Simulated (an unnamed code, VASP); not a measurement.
## Two plane-wave programs on Ir

The input INCAR:

```
PREC = Accurate ; ENCUT = 520
EDIFF = 1E-6 ; ISMEAR = 0
SIGMA = 0.15 ; LREAL = F
LASPH = T ; NELM = 60
ALGO = Normal ; ISIF = 2
LWAVE = F ; LCHARG = T
GGA = PS ; LELF = T
LVHAR = T ; NBANDS = 10
```

KPOINTS

```
Automatic mesh
0
Gamma
  22 22 22
```

File POSCAR:

```
Ir
1.0
    0.0000000000      1.8909045000      1.8909045000
    1.8909045000      0.0000000000      1.8909045000
    1.8909045000      1.8909045000      0.0000000000
Ir
1
Direct
    0.0000000000      0.0000000000      0.0000000000
```

Input for the unnamed code:

```yaml
crystal:
  lattice:
    - [0.0, 1.8909045, 1.8909045]
    - [1.8909045, 0.0, 1.8909045]
    - [1.8909045, 1.8909045, 0.0]
  atoms:
    - { symbol: Ir, position: [0.0, 0.0, 0.0] }
basis:
  ecutwfc: 420
kpoints:
  mp_grid: { grid: [22, 22, 22] }
hamiltonian:
  xc: pbesol
scf:
  occupations: { method: gaussian, width: 0.15 }
output:
  forces: true
  stress: true
  eigenvalues: true
```

Change from the starting cell: strain -0.015 along x and y, -0.015 along z, atoms carried along.

Alike in both runs: task single point; functional PBEsol; k mesh 22 × 22 × 22; occupations gaussian, width 0.15 eV; no spin polarisation.

```csv
,VASP,unnamed code
version,VASP 6.6.1,unnamed code
potentials or method,"VASP PAW PBE potentials, release 64 (Ir)","scalar-relativistic, plane waves, PAW"
plane-wave cutoff (eV),520,420
valence electrons in the cell,9,17
```

```csv
,VASP,unnamed code,unnamed code less VASP
gap on the k mesh at the Fermi level (eV),none,none,-
pressure (GPa),17.7,16.4,-1.33
```

VASP's potentials were made for PBE, not for PBEsol. A gap of «none» marks a metal or a gap that the smearing closes. VASP's potentials hold 9 valence electrons a cell and the unnamed code's 17, so a difference there can come from the potentials and not from the codes.

Neither program's run includes spin-orbit coupling.

Time and hardware:

|  | unnamed code | VASP |
| --- | --- | --- |
| wall time | 3.1 s | not given |
| run on | 1 thread | 1 core |
| processor | Intel Xeon Platinum 8259CL (Skylake/Cascade Lake) | Intel Xeon 6975P-C (Granite Rapids) |
| launch command | `dft run input.yaml --threads 1 --pin off --max-ram 2560MiB --backend cpu --events-out ev --progress --plain --runs-dir out` | `mpirun -np 1 vasp_std > vasp.out` |

Each run was timed once on a host shared with other jobs, which can slow it. A time includes anything else that the run computed. The unnamed code was a development build. These times show the scale of the cost.
